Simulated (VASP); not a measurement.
# GaP in VASP: further runs

GaP is run at these levels: PBE+D3(BJ); tasks: single point.

Program: VASP 6.6.1. These are calculated values, not measurements. Logs are shortened: lines on timing, memory, paths and dates and some standing lists are left out, and cuts for length are marked.

## 1. The cell of the first run

The cell holds a slab with vacuum, 4 atoms: a = 3.881 Å, b = 3.881 Å, c = 18.294 Å, α = 90.00°, β = 90.00°, γ = 120.00°.

## 2. Single point, PBE+D3(BJ) (layers slid over each other)

INCAR reads:

```
PREC = Accurate ; ENCUT = 400
EDIFF = 1E-6 ; ISMEAR = 0
SIGMA = 0.05 ; LREAL = False
LASPH = True ; NELM = 120
ALGO = Normal ; ISIF = 2
LWAVE = False ; LCHARG = True
LDIPOL = True ; IDIPOL = 3
DIPOL = 0.5 0.5 0.360 ; GGA = PE
IVDW = 12 ; LELF = True
LVHAR = True ; LVACPOTAV = True
NBANDS = 26 ; GGA_COMPAT = False
NELMDL = -8
```

KPOINTS reads:

```
regular mesh
0
Gamma
  9 9 1
```

POSCAR reads:

```
GaP
1.0
    3.8812078748      0.0000000000      0.0000000000
   -1.9406039374      3.3612246170      0.0000000000
    0.0000000000      0.0000000000     18.2936109799
Ga P
2 2
Direct
    0.3333333333      0.6666666667      0.2676784532
    1.0000000000      0.0000000000      0.4730400679
    0.6666666667      0.3333333333      0.2459875202
    0.6666666667      0.3333333333      0.4513491349
```

Potentials or basis: VASP PAW PBE potentials, release 64 (Ga_d, P).

Launch:

```bash
> cat potpaw_PBE.64/Ga_d/POTCAR potpaw_PBE.64/P/POTCAR > POTCAR
> mpirun -np 1 vasp_std > vasp.out
```

OUTCAR:

```text
PREC = Accurate
   ENCUT = 400
   EDIFF = 1E-6
   ISMEAR = 0
   LREAL = False
   LASPH = True
   NELM = 120
   ISIF = 2
   GGA = PE
   IVDW = 12
   NELMDL = -8
 IVDW          = 12

 ion  position               nearest neighbor table
   1  0.333  0.667  0.268-   3 2.28   3 2.28   3 2.28
   2  0.000  0.000  0.473-   4 2.28   4 2.28   4 2.28
   3  0.667  0.333  0.246-   1 2.28   1 2.28   1 2.28
   4  0.667  0.333  0.451-   2 2.28   2 2.28   2 2.28

  LATTYP: Found a hexagonal cell.
 ALAT       =     3.8812078748
 C/A-ratio  =     4.7133808778

  Lattice vectors:

 A1 = (   3.8812078748,   0.0000000000,   0.0000000000)
 A2 = (  -1.9406039374,   3.3612246170,   0.0000000000)
 A3 = (   0.0000000000,   0.0000000000,  18.2936109799)

Analysis of symmetry for initial positions (statically):
=====================================================================
 Subroutine PRICEL returns:
 Original cell was already a primitive cell.

 Routine SETGRP: Setting up the symmetry group for a
 hexagonal supercell.

 Subroutine GETGRP returns: Found  6 space group operations
 (whereof  6 operations were pure point group operations)
 out of a pool of 24 trial point group operations.

The static configuration has the point symmetry C_3v.

Analysis of symmetry for dynamics (positions and initial velocities):
=====================================================================
 Subroutine PRICEL returns:
 Original cell was already a primitive cell.

 Routine SETGRP: Setting up the symmetry group for a
 hexagonal supercell.

 Subroutine GETGRP returns: Found  6 space group operations
 (whereof  6 operations were pure point group operations)
 out of a pool of 24 trial point group operations.

The dynamic configuration has the point symmetry C_3v.

 Subroutine INISYM returns: Found  6 space group operations
 (whereof  6 operations are pure point group operations),
 and found     1 'primitive' translations

----------------------------------------------------------------------------------------

                                     Primitive cell

  volume of cell :     238.6513

  direct lattice vectors                    reciprocal lattice vectors
     3.881207875  0.000000000  0.000000000     0.257651750  0.148755307  0.000000000
    -1.940603937  3.361224617  0.000000000     0.000000000  0.297510614  0.000000000
     0.000000000  0.000000000 18.293610980     0.000000000  0.000000000  0.054663893

  length of vectors
     3.881207875  3.881207875 18.293610980     0.297510614  0.297510614  0.054663893

  position of ions in fractional coordinates (direct lattice)
     0.333333333  0.666666667  0.267678453
     0.000000000  0.000000000  0.473040068
     0.666666667  0.333333333  0.245987520
     0.666666667  0.333333333  0.451349135

  ion indices of the primitive-cell ions
   primitive index   ion index
                 1           1
                 2           2
                 3           3
                 4           4

----------------------------------------------------------------------------------------

 KPOINTS: regular mesh

Automatic generation of k-mesh.
 Grid dimensions read from file:
 generate k-points for:    9    9    1

 Generating k-lattice:

  Cartesian coordinates                     Fractional coordinates (reciprocal lattice)
     0.028627972  0.016528367  0.000000000     0.111111111  0.000000000  0.000000000
     0.000000000  0.033056735  0.000000000     0.000000000  0.111111111  0.000000000
     0.000000000  0.000000000  0.054663893     0.000000000  0.000000000  1.000000000

  Length of vectors
     0.033056735  0.033056735  0.054663893

  Shift w.r.t. Gamma in fractional coordinates (k-lattice)
     0.000000000  0.000000000  0.000000000

 Subroutine IBZKPT returns following result:
 ===========================================

 Found     12 irreducible k-points:

 Following reciprocal coordinates:
            Coordinates               Weight
  0.000000  0.000000  0.000000      1.000000
  0.111111 -0.000000  0.000000      6.000000
  0.222222 -0.000000  0.000000      6.000000
  0.333333 -0.000000  0.000000      6.000000
  0.444444 -0.000000  0.000000      6.000000
  0.111111  0.111111  0.000000      6.000000
  0.222222  0.111111  0.000000     12.000000
  0.333333  0.111111  0.000000     12.000000
  0.444444  0.111111  0.000000      6.000000
  0.222222  0.222222  0.000000      6.000000
  0.333333  0.222222  0.000000     12.000000
  0.333333  0.333333  0.000000      2.000000
   k-points           NKPTS =     12   k-points in BZ     NKDIM =     12   number of bands    NBANDS=     26
   number of dos      NEDOS =    301   number of ions     NIONS =      4
   total plane-waves  NPLWV =  94080
   dimension x,y,z NGX =    28 NGY =   28 NGZ =  120
   dimension x,y,z NGXF=    56 NGYF=   56 NGZF=  240
   ions per type =               2   2
   NGX,Y,Z   is equivalent  to a cutoff of  11.99, 11.99, 10.91 a.u.
   NGXF,Y,Z  is equivalent  to a cutoff of  23.99, 23.99, 21.81 a.u.
 SYSTEM =  unknown system
   PREC   = accura    normal or accurate (medium, high low for compatibility)
   ISTART =      0    job   : 0-new  1-cont  2-samecut
   ICHARG =      2    charge: 1-file 2-atom 10-const
   ISPIN  =      1    spin polarized calculation?
   LNONCOLLINEAR =      F non collinear calculations
   LSORBIT =      F    spin-orbit coupling
   LASPH  =      T    aspherical Exc in radial PAW
   ENCUT  =  400.0 eV  29.40 Ry    5.42 a.u.   6.33  6.33 29.83*2*pi/ulx,y,z
   NELM   =    120;   NELMIN=  2; NELMDL= -8     # of ELM steps
   EDIFF  = 0.1E-05   stopping-criterion for ELM
   LREAL  =      F    real-space projection
   EDIFFG = 0.1E-04   stopping-criterion for IOM
   NSW    =      0    number of steps for IOM
   IBRION =     -1    ionic relax: 0-MD 1-quasi-New 2-CG
   NFREE  =      0    steps in history (QN), initial steepest desc. (CG)
   ISIF   =      2    stress and relaxation
   ISYM   =      2    0-nonsym 1-usesym 2-fastsym
   POTIM  = 0.5000    time-step for ionic-motion
   TEBEG  =    0.0;   TEEND  =   0.0 temperature during run
   PSTRESS=    0.0 pullay stress
   NELECT =      36.0000    total number of electrons
   NUPDOWN=      -1.0000    fix difference up-down
   EMIN   =  10.00;   EMAX   =-10.00  energy-range for DOS
   EFERMI =   0.00;   METHOD = LEGACY
   ISMEAR =     0;   SIGMA  =   0.05  broadening in eV -4-tet -1-fermi 0-gaus
   EFERMI_NEDOS =   21; number of points for ismear=-14 and -15
   IALGO  =     38    algorithm
   IMIX   =      4    mixing-type and parameters
     AMIX     =   0.40;   BMIX     =  1.00
     AMIX_MAG =   1.60;   BMIX_MAG =  1.00
  volume/ion in A,a.u.               =      59.66       402.62
  Fermi-wavevector in a.u.,A,eV,Ry     =   0.871474  1.646847 10.333172  0.759467
  Thomas-Fermi vector in A             =   1.990587
   LORBIT       =      0    0 simple, 1 ext, 2 COOP (PROOUT), +10 PAW based schemes
   GGA     = PE    functional components
   LHFCALC =     F    Hartree Fock is set to
   AEXX    =    0.0000 exact exchange contribution
   IVDW    =    12    specifies the selected vdW correction
   LEPSILON=     F    determine dielectric tensor
   LRPA    =     F    only Hartree local field effects (RPA)
 non-spin polarized calculation
 Gauss-broadening in eV      SIGMA  =   0.05
  energy-cutoff  :      400.00
  volume of cell :      238.65
 maximum number of plane-waves:      4367
 NGX is ok and might be reduce to    28
   NGX = 13   NGY = 13   NGZ = 59

 number of electron      36.0000015 magnetization

 dipolmoment           0.000000      0.000000     -0.093465 electrons x Angstroem

 Free energy of the ion-electron system (eV)
  ---------------------------------------------------
  ext. energy  EPLUGINS =         0.00000000
  ---------------------------------------------------
  free energy    TOTEN  =       -16.38004785 eV

  energy without entropy =      -16.38004785  energy(sigma->0) =      -16.38004785

 E-fermi :  -1.1900     XC(G=0):  -4.2090

 val. band max:       -1.4758707781   @ k =   0.3333   0.3333   0.0000
 cond. band min:      -0.7113683053   @ k =   0.0000   0.0000   0.0000
 fundamental gap:      0.7645024728
 Fermi energy:        -1.1899991468

 k-point     1 :       0.0000    0.0000    0.0000
  band No.  band energies     occupation
      1     -16.9400      2.00000
      2     -16.8124      2.00000
      3     -16.8124      2.00000
      4     -16.7490      2.00000
      5     -16.7490      2.00000
      6     -16.3983      2.00000
[... 18 lines left out ...]
     25       3.0338      0.00000
     26       3.0338      0.00000

 k-point     2 :       0.1111   -0.0000    0.0000
  band No.  band energies     occupation
      1     -16.9337      2.00000
      2     -16.8155      2.00000
      3     -16.8080      2.00000
      4     -16.7509      2.00000
      5     -16.7473      2.00000
      6     -16.3916      2.00000
[... 18 lines left out ...]
     25       3.1956      0.00000
     26       3.4128      0.00000

 k-point     3 :       0.2222   -0.0000    0.0000
  band No.  band energies     occupation
      1     -16.9208      2.00000
      2     -16.8214      2.00000
      3     -16.7984      2.00000
      4     -16.7558      2.00000
      5     -16.7414      2.00000
      6     -16.3772      2.00000
[... 18 lines left out ...]
     25       3.8801      0.00000
     26       4.1498      0.00000

 k-point     4 :       0.3333   -0.0000    0.0000
  band No.  band energies     occupation
      1     -16.9128      2.00000
      2     -16.8233      2.00000
      3     -16.7909      2.00000
      4     -16.7608      2.00000
      5     -16.7311      2.00000
      6     -16.3666      2.00000
[... 18 lines left out ...]
     25       4.9858      0.00000
     26       5.5051      0.00000
[... 148 lines left out ...]
      1     -16.9004      2.00000
      2     -16.8290      2.00000
      3     -16.7909      2.00000
      4     -16.7603      2.00000
      5     -16.7312      2.00000
      6     -16.3532      2.00000
[... 18 lines left out ...]
     25       4.1332      0.00000
     26       4.5442      0.00000

 k-point    11 :       0.3333    0.2222    0.0000
  band No.  band energies     occupation
      1     -16.8929      2.00000
      2     -16.8298      2.00000
      3     -16.7909      2.00000
      4     -16.7606      2.00000
      5     -16.7292      2.00000
      6     -16.3438      2.00000
[... 18 lines left out ...]
     25       4.8546      0.00000
     26       5.3308      0.00000

 k-point    12 :       0.3333    0.3333    0.0000
  band No.  band energies     occupation
      1     -16.8850      2.00000
      2     -16.8330      2.00000
      3     -16.7919      2.00000
      4     -16.7592      2.00000
      5     -16.7317      2.00000
      6     -16.3344      2.00000
[... 18 lines left out ...]
     25       5.4417      0.00000
     26       5.5004      0.00000

------------------------ aborting loop because EDIFF is reached ----------------------------------------

 Edisp (eV)   -0.75000

 E8    (eV) :    -0.3299

  FORCE on cell =-STRESS in cart. coord.  units (eV):
  Direction    XX          YY          ZZ          XY          YZ          ZX
  --------------------------------------------------------------------------------------
  -------------------------------------------------------------------------------------
  Total      -0.44913    -0.44913     0.84789     0.00000     0.00000     0.00000
  in kB      -3.01523    -3.01523     5.69228     0.00000     0.00000     0.00000
  external pressure =       -0.11 kB  Pullay stress =        0.00 kB

 VOLUME and BASIS-vectors are now :
 -----------------------------------------------------------------------------
  energy-cutoff  :      400.00
  volume of cell :      238.65
      direct lattice vectors                 reciprocal lattice vectors
     3.881207875  0.000000000  0.000000000     0.257651750  0.148755307  0.000000000
    -1.940603937  3.361224617  0.000000000     0.000000000  0.297510614  0.000000000
     0.000000000  0.000000000 18.293610980     0.000000000  0.000000000  0.054663893

 POSITION                                       TOTAL-FORCE (eV/Angst)
 -----------------------------------------------------------------------------------
     -0.00000      2.24082      4.89681         0.000000     -0.000000     -0.034218
      0.00000      0.00000      8.65361        -0.000000      0.000000      0.166639
      1.94060      1.12041      4.50000        -0.000000     -0.000000     -0.209086
      1.94060      1.12041      8.25681         0.000000     -0.000000      0.076665
 -----------------------------------------------------------------------------------
    total drift:                               -0.000004      0.000000     -0.001002

  FREE ENERGIE OF THE ION-ELECTRON SYSTEM (eV)
  ---------------------------------------------------
  free  energy   TOTEN  =       -17.1300473024 eV

  energy  without entropy=      -17.1300473024  energy(sigma->0) =      -17.13004730

 vacuum level on the upper side and lower side of the slab         2.663         3.959
```

Run time: 1.7 min. Hardware: 1 thread of Intel Xeon 8259CL, shared host; peak memory 0.31 GiB.

Results:

- Free energy: -17.1300 eV
- Largest force: 0.209 eV/Å
- Band gap on the k mesh: 0.76 eV (least direct gap 1.15 eV)
- Dispersion energy per atom: -0.188 eV

Forces in eV/Å, atoms in the order of the input:
```
Ga   0.000  0.000 -0.034
Ga   0.000  0.000  0.167
P    0.000  0.000 -0.209
P    0.000  0.000  0.077
```

Levels at points of the mesh, in eV from the valence-band top:
| k point | band 14 | band 15 | band 16 | band 17 | band 18 | band 19 | band 20 | band 21 | band 22 | band 23 |
| --- | --- | --- | --- | --- | --- | --- | --- | --- | --- | --- |
| (0.00, 0.00, 0.00) | -2.16 | -1.42 | -1.42 | -0.81 | -0.81 | 0.76 | 1.43 | 2.97 | 3.86 | 3.86 |

Caveat: the cell differs from its parent crystal (layers slid over each other).

## 3. Single point, PBE+D3(BJ) (layers slid over each other)

INCAR reads:

```
PREC = Accurate
ENCUT = 400
EDIFF = 1E-6
ISMEAR = 0
SIGMA = 0.05
LREAL = False
LASPH = True
NELM = 120
ALGO = Normal
ISIF = 2
LWAVE = False
LCHARG = True
LDIPOL = True
IDIPOL = 3
DIPOL = 0.5 0.5 0.374
GGA = PE
IVDW = 12
LELF = True
LVHAR = True
LVACPOTAV = True
NBANDS = 26
GGA_COMPAT = False
NELMDL = -8
```

KPOINTS is that of step 2.

POSCAR reads:

```
GaP
1.0
    3.8812078748      0.0000000000      0.0000000000
   -1.9406039374      3.3612246170      0.0000000000
    0.0000000000      0.0000000000     18.2936109799
Ga P
2 2
Direct
    0.3333333333      0.6666666667      0.2676784532
    1.0000000000      0.0000000000      0.5014652924
    0.6666666667      0.3333333333      0.2459875202
    0.6666666667      0.3333333333      0.4797743595
```

Potentials or basis: VASP PAW PBE potentials, release 64 (Ga_d, P).

Launch:

```bash
> cat potpaw_PBE.64/Ga_d/POTCAR potpaw_PBE.64/P/POTCAR > POTCAR
> mpirun -np 1 vasp_std > vasp.out
```

It took 1.8 min on 1 thread of Intel Xeon 8259CL, shared host; peak memory 0.31 GiB.

Results (log left out):

- Free energy: -17.1756 eV
- Largest force: 0.039 eV/Å
- Band gap on the k mesh: 0.94 eV (least direct gap 1.33 eV)
- Dispersion energy per atom: -0.171 eV

Forces on the atoms (eV/Å):
```
Ga   0.000  0.000  0.039
Ga   0.000  0.000  0.022
P    0.000  0.000 -0.026
P    0.000  0.000 -0.035
```

Levels at points of the mesh, in eV from the valence-band top:
```tsv
k point	band 16	band 17	band 18	band 19	band 20	band 21
(0.00, 0.00, 0.00)	-1.25	-0.54	-0.54	0.94	1.67	3.00
```

Caveat: the cell differs from its parent crystal (layers slid over each other).

[end of part 1 of 2]
